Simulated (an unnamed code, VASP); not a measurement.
**Te2Mo in VASP and in the unnamed code**

```
Mo Te
1.0
     3.43500    0.00000    0.00000
    -1.71750    2.97480    0.00000
     0.00000    0.00000   32.00000
Mo Te
1 2
Direct
  0.00000 0.00000 0.50000
  0.33333 0.66667 0.55677
  0.33333 0.66667 0.44323
```

Alike in both runs: task single point; functional PBE; dispersion D3(BJ); k mesh 9 × 9 × 1; occupations gaussian, width 0.02 eV; no spin polarisation.

|  | VASP | unnamed code |
| --- | --- | --- |
| version | VASP 6.6.1 | unnamed code |
| potentials or method | VASP PAW PBE potentials, release 64 (Mo_sv, Te), cutoff 400 eV | scalar-relativistic, plane waves, PAW |
| valence electrons in the cell | 26 | 46 |

VASP gave:

| Quantity | Value |
| --- | --- |
| gap on the k mesh at the Fermi level (eV) | 1.31 |
| least direct gap on the mesh (eV) | 1.34 |
| rms of the force components (eV/Å) | 0.192 |

Task: What did the unnamed code give for the same quantities?

Result: gap on the k mesh at the Fermi level (eV): 1.31; least direct gap on the mesh (eV): 1.34; rms of the force components (eV/Å): 0.184.

Atom by atom the forces differ by 0.008 eV/Å (rms over components). VASP's potentials hold 26 valence electrons a cell and the unnamed code's 46, so a difference there can come from the potentials and not from the codes.

Neither program's run includes spin-orbit coupling.

Run times:

|  | VASP | unnamed code |
| --- | --- | --- |
| wall time | not given | 9.7 s |
| run on | 1 core | 1 thread |
| processor | Intel Xeon 6975P-C (Granite Rapids) | Arm Neoverse V2 |
| launch command | `mpirun -np 1 vasp_std > vasp.out` | `dft run input.yaml --threads 1 --pin off --max-ram 3072MiB --backend cpu --events-out ev --progress --plain --runs-dir out` |

Each time is that of a single run on a host shared with other jobs, which can slow it. A run may also have computed things that aren't shown. The unnamed code was a development build. These times show the scale of the cost.
